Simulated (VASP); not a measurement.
# CuP (Fm-3m) in VASP: single point with PBE

Aim: the single point of CuP with PBE.

All numbers are computed with VASP 6.6.1; they aren't measurements. Logs are shortened: lines on timing, memory, paths and dates and some standing lists are left out, and cuts for length are marked.

**1. The cell of the first run**

Symmetry: Fm-3m, No. 225, cubic system. Conventional cell: a = 4.843 Å, b = 4.843 Å, c = 4.843 Å, α = 90.00°, β = 90.00°, γ = 90.00°. Cu (site symmetry m-3m) has 6 P at 2.42 Å within 3.2 Å. P (site symmetry m-3m) has 6 Cu at 2.42 Å within 3.2 Å.

**2. Single point, PBE**

INCAR

```
PREC = Accurate
ENCUT = 600
EDIFF = 1E-6
ISMEAR = 0
SIGMA = 0.1
LREAL = False
LASPH = True
NELM = 120
ALGO = Normal
ISIF = 2
LWAVE = False
LCHARG = True
GGA = PE
LELF = True
LVHAR = True
NBANDS = 15
GGA_COMPAT = False
```

KPOINTS

```
regular mesh
0
Gamma
  6 6 6
```

POSCAR

```
CuP
1.0
    0.0000000000      2.4216818496      2.4216818496
    2.4216818496      0.0000000000      2.4216818496
    2.4216818496      2.4216818496      0.0000000000
Cu P
1 1
Direct
    0.0000000000      0.0000000000      0.0000000000
    0.5000000000      0.5000000000      0.5000000000
```

Potentials or basis: VASP PAW PBE potentials, release 64 (Cu, P).

Command:

```bash
cat potpaw_PBE.64/Cu/POTCAR potpaw_PBE.64/P/POTCAR > POTCAR
mpirun -np 1 vasp_std > vasp.out
```

OUTCAR:

```text
PREC = Accurate
   ENCUT = 600
   EDIFF = 1E-6
   ISMEAR = 0
   LREAL = False
   LASPH = True
   NELM = 120
   ISIF = 2
   GGA = PE

 ion  position               nearest neighbor table
   1  0.000  0.000  0.000-   2 2.42   2 2.42   2 2.42   2 2.42   2 2.42   2 2.42
   2  0.500  0.500  0.500-   1 2.42   1 2.42   1 2.42   1 2.42   1 2.42   1 2.42

  LATTYP: Found a face centered cubic cell.
 ALAT       =     4.8433636992

  Lattice vectors:

 A1 = (   0.0000000000,   2.4216818496,   2.4216818496)
 A2 = (   2.4216818496,   0.0000000000,   2.4216818496)
 A3 = (   2.4216818496,   2.4216818496,   0.0000000000)

Analysis of symmetry for initial positions (statically):
=====================================================================
 Subroutine PRICEL returns:
 Original cell was already a primitive cell.

 Routine SETGRP: Setting up the symmetry group for a
 face centered cubic supercell.

 Subroutine GETGRP returns: Found 48 space group operations
 (whereof 48 operations were pure point group operations)
 out of a pool of 48 trial point group operations.

The static configuration has the point symmetry O_h .

Analysis of symmetry for dynamics (positions and initial velocities):
=====================================================================
 Subroutine PRICEL returns:
 Original cell was already a primitive cell.

 Routine SETGRP: Setting up the symmetry group for a
 face centered cubic supercell.

 Subroutine GETGRP returns: Found 48 space group operations
 (whereof 48 operations were pure point group operations)
 out of a pool of 48 trial point group operations.

The dynamic configuration has the point symmetry O_h .

 Subroutine INISYM returns: Found 48 space group operations
 (whereof 48 operations are pure point group operations),
 and found     1 'primitive' translations

----------------------------------------------------------------------------------------

                                     Primitive cell

  volume of cell :      28.4041

  direct lattice vectors                    reciprocal lattice vectors
     0.000000000  2.421681850  2.421681850    -0.206468079  0.206468079  0.206468079
     2.421681850  0.000000000  2.421681850     0.206468079 -0.206468079  0.206468079
     2.421681850  2.421681850  0.000000000     0.206468079  0.206468079 -0.206468079

  length of vectors
     3.424775315  3.424775315  3.424775315     0.357613203  0.357613203  0.357613203

  position of ions in fractional coordinates (direct lattice)
     0.000000000  0.000000000  0.000000000
     0.500000000  0.500000000  0.500000000

  ion indices of the primitive-cell ions
   primitive index   ion index
                 1           1
                 2           2

----------------------------------------------------------------------------------------

 KPOINTS: regular mesh

Automatic generation of k-mesh.
 Grid dimensions read from file:
 generate k-points for:    6    6    6

 Generating k-lattice:

  Cartesian coordinates                     Fractional coordinates (reciprocal lattice)
    -0.034411347  0.034411347  0.034411347     0.166666667  0.000000000  0.000000000
     0.034411347 -0.034411347  0.034411347     0.000000000  0.166666667  0.000000000
     0.034411347  0.034411347 -0.034411347     0.000000000  0.000000000  0.166666667

  Length of vectors
     0.059602201  0.059602201  0.059602201

  Shift w.r.t. Gamma in fractional coordinates (k-lattice)
     0.000000000  0.000000000  0.000000000

 Subroutine IBZKPT returns following result:
 ===========================================

 Found     16 irreducible k-points:

 Following reciprocal coordinates:
            Coordinates               Weight
  0.000000  0.000000  0.000000      1.000000
  0.166667  0.000000  0.000000      8.000000
  0.333333  0.000000  0.000000      8.000000
  0.500000  0.000000  0.000000      4.000000
  0.166667  0.166667  0.000000      6.000000
  0.333333  0.166667  0.000000     24.000000
[... 8 lines left out ...]
 -0.333333  0.333333  0.166667     24.000000
 -0.333333  0.500000  0.166667     12.000000
   k-points           NKPTS =     16   k-points in BZ     NKDIM =     16   number of bands    NBANDS=     15
   number of dos      NEDOS =    301   number of ions     NIONS =      2
   total plane-waves  NPLWV =  21952
   dimension x,y,z NGX =    28 NGY =   28 NGZ =   28
   dimension x,y,z NGXF=    56 NGYF=   56 NGZF=   56
   ions per type =               1   1
   NGX,Y,Z   is equivalent  to a cutoff of  13.59, 13.59, 13.59 a.u.
   NGXF,Y,Z  is equivalent  to a cutoff of  27.18, 27.18, 27.18 a.u.
 SYSTEM =  unknown system
   PREC   = accura    normal or accurate (medium, high low for compatibility)
   ISTART =      0    job   : 0-new  1-cont  2-samecut
   ICHARG =      2    charge: 1-file 2-atom 10-const
   ISPIN  =      1    spin polarized calculation?
   LNONCOLLINEAR =      F non collinear calculations
   LSORBIT =      F    spin-orbit coupling
   LASPH  =      T    aspherical Exc in radial PAW
   ENCUT  =  600.0 eV  44.10 Ry    6.64 a.u.   6.84  6.84  6.84*2*pi/ulx,y,z
   NELM   =    120;   NELMIN=  2; NELMDL= -5     # of ELM steps
   EDIFF  = 0.1E-05   stopping-criterion for ELM
   LREAL  =      F    real-space projection
[... 7 lines left out ...]
   TEBEG  =    0.0;   TEEND  =   0.0 temperature during run
   PSTRESS=    0.0 pullay stress
   NELECT =      16.0000    total number of electrons
   NUPDOWN=      -1.0000    fix difference up-down
   EMIN   =  10.00;   EMAX   =-10.00  energy-range for DOS
   EFERMI =   0.00;   METHOD = LEGACY
   ISMEAR =     0;   SIGMA  =   0.10  broadening in eV -4-tet -1-fermi 0-gaus
   EFERMI_NEDOS =   21; number of points for ismear=-14 and -15
   IALGO  =     38    algorithm
   IMIX   =      4    mixing-type and parameters
     AMIX     =   0.40;   BMIX     =  1.00
     AMIX_MAG =   1.60;   BMIX_MAG =  1.00
  volume/ion in A,a.u.               =      14.20        95.84
  Fermi-wavevector in a.u.,A,eV,Ry     =   1.352034  2.554975 24.871409  1.827997
  Thomas-Fermi vector in A             =   2.479407
   LORBIT       =      0    0 simple, 1 ext, 2 COOP (PROOUT), +10 PAW based schemes
   GGA     = PE    functional components
   LHFCALC =     F    Hartree Fock is set to
   AEXX    =    0.0000 exact exchange contribution
   IVDW    =     0    specifies the selected vdW correction
   LEPSILON=     F    determine dielectric tensor
   LRPA    =     F    only Hartree local field effects (RPA)
 non-spin polarized calculation
 Gauss-broadening in eV      SIGMA  =   0.10
  energy-cutoff  :      600.00
  volume of cell :       28.40
 maximum number of plane-waves:       960
   NGX = 13   NGY = 13   NGZ = 13

 number of electron      15.9999989 magnetization

 Free energy of the ion-electron system (eV)
  ---------------------------------------------------
  ext. energy  EPLUGINS =         0.00000000
  ---------------------------------------------------
  free energy    TOTEN  =        -8.69351070 eV

  energy without entropy =       -8.68266954  energy(sigma->0) =       -8.68809012

 E-fermi :   7.8428     XC(G=0): -11.5505

 val. band max:        7.3050382232   @ k =  -0.1667   0.1667   0.0000
 cond. band min:       7.8842391995   @ k =   0.5000   0.3333   0.1667
 fundamental gap:      0.5792009763
 Fermi energy:         7.8428116010

 k-point     1 :       0.0000    0.0000    0.0000
  band No.  band energies     occupation
      1      -5.7142      2.00000
      2       4.0159      2.00000
      3       4.0159      2.00000
      4       4.0637      2.00000
      5       4.0637      2.00000
      6       4.0637      2.00000
      7       8.7207      0.00000
      8       8.7207      0.00000
      9       8.7207      0.00000
     10      14.3558      0.00000
     11      16.8728      0.00000
     12      16.8728      0.00000
     13      16.8728      0.00000
     14      19.8777      0.00000
     15      20.5473      0.00000

 k-point     2 :       0.1667    0.0000    0.0000
  band No.  band energies     occupation
      1      -5.2568      2.00000
      2       3.7772      2.00000
      3       3.7772      2.00000
      4       3.7969      2.00000
      5       4.1645      2.00000
      6       4.1645      2.00000
      7       6.8424      2.00000
      8       9.0152      0.00000
      9       9.0152      0.00000
     10      14.6733      0.00000
     11      16.6505      0.00000
     12      16.6505      0.00000
     13      16.9000      0.00000
     14      18.4979      0.00000
     15      18.4979      0.00000

 k-point     3 :       0.3333    0.0000    0.0000
  band No.  band energies     occupation
      1      -3.9904      2.00000
      2       2.1639      2.00000
      3       3.3567      2.00000
      4       3.3567      2.00000
      5       4.3920      2.00000
      6       4.3920      2.00000
      7       5.1862      2.00000
      8       9.6475      0.00000
      9       9.6475      0.00000
     10      13.1903      0.00000
     11      14.4988      0.00000
     12      14.4988      0.00000
     13      18.8908      0.00000
     14      20.2251      0.00000
     15      20.2251      0.00000
[... 199 lines left out ...]
 k-point    15 :      -0.3333    0.3333    0.1667
  band No.  band energies     occupation
      1      -2.3699      2.00000
      2       1.7409      2.00000
      3       2.8804      2.00000
      4       3.3144      2.00000
      5       4.5391      2.00000
      6       4.6405      2.00000
      7       4.8769      2.00000
      8       6.3129      2.00000
      9       6.7817      2.00000
     10      13.5493      0.00000
     11      14.6056      0.00000
     12      17.6269      0.00000
     13      17.6742      0.00000
     14      21.4175      0.00000
     15      24.2147      0.00000

 k-point    16 :      -0.3333    0.5000    0.1667
  band No.  band energies     occupation
      1      -2.2586      2.00000
      2       2.3636      2.00000
      3       3.1298      2.00000
      4       3.2912      2.00000
      5       4.6368      2.00000
      6       4.8457      2.00000
      7       5.2274      2.00000
      8       5.3705      2.00000
      9       5.3842      2.00000
     10      12.0657      0.00000
     11      14.8865      0.00000
     12      17.9364      0.00000
     13      19.0138      0.00000
     14      24.0808      0.00000
     15      24.3324      0.00000

------------------------ aborting loop because EDIFF is reached ----------------------------------------

  FORCE on cell =-STRESS in cart. coord.  units (eV):
  Direction    XX          YY          ZZ          XY          YZ          ZX
  --------------------------------------------------------------------------------------
  -------------------------------------------------------------------------------------
  Total        0.0427810      0.0427810      0.0427810      0.0000000     -0.0000000      0.0000000
  in kB        2.4131274      2.4131274      2.4131274      0.0000000     -0.0000000      0.0000000
  external PRESSURE =       2.4131274 kB  Pullay stress =       0.0000000 kB

 VOLUME and BASIS-vectors are now :
 -----------------------------------------------------------------------------
  energy-cutoff  :      600.00
  volume of cell :       28.40
      direct lattice vectors                 reciprocal lattice vectors
     0.000000000  2.421681850  2.421681850    -0.206468079  0.206468079  0.206468079
     2.421681850  0.000000000  2.421681850     0.206468079 -0.206468079  0.206468079
     2.421681850  2.421681850  0.000000000     0.206468079  0.206468079 -0.206468079

 POSITION                                       TOTAL-FORCE (eV/Angst)
 -----------------------------------------------------------------------------------
      0.00000      0.00000      0.00000        -0.000000      0.000000      0.000000
      2.42168      2.42168      2.42168         0.000000     -0.000000     -0.000000
 -----------------------------------------------------------------------------------
    total drift:                               -0.000000      0.000000      0.000000

  FREE ENERGIE OF THE ION-ELECTRON SYSTEM (eV)
  ---------------------------------------------------
  free  energy   TOTEN  =        -8.6935106974 eV

  energy  without entropy=       -8.6826695411  energy(sigma->0) =       -8.68809012
```

It took 13 s on 1 thread of Intel Xeon 8481C, shared host; peak memory 0.15 GiB.

Results:

```yaml
Free_energy: -8.6935 eV
Pressure: 0.2 GPa
Band_gap_on_the_k_mesh: zero (bands 8 and 9 overlap by 4.68 eV)
```

Levels at points of the mesh, in eV from the Fermi level:
| k point | band 6 | band 7 | band 8 | band 9 | band 10 | band 11 |
| --- | --- | --- | --- | --- | --- | --- |
| (0.00, 0.00, 0.00) | -3.78 | 0.88 | 0.88 | 0.88 | 6.51 | 9.03 |
| (0.50, 0.00, 0.00) | -3.33 | -2.89 | 2.23 | 2.23 | 4.74 | 5.59 |
| (0.50, 0.50, 0.00) | -3.21 | -2.53 | -2.05 | -2.05 | 1.16 | 5.27 |

Caveat: the k points lie up to 0.37 Å⁻¹ apart, too coarse for converged energies and pressures of a metal.

The gap in the log of VASP goes by the Fermi energy; the results here count the filled bands.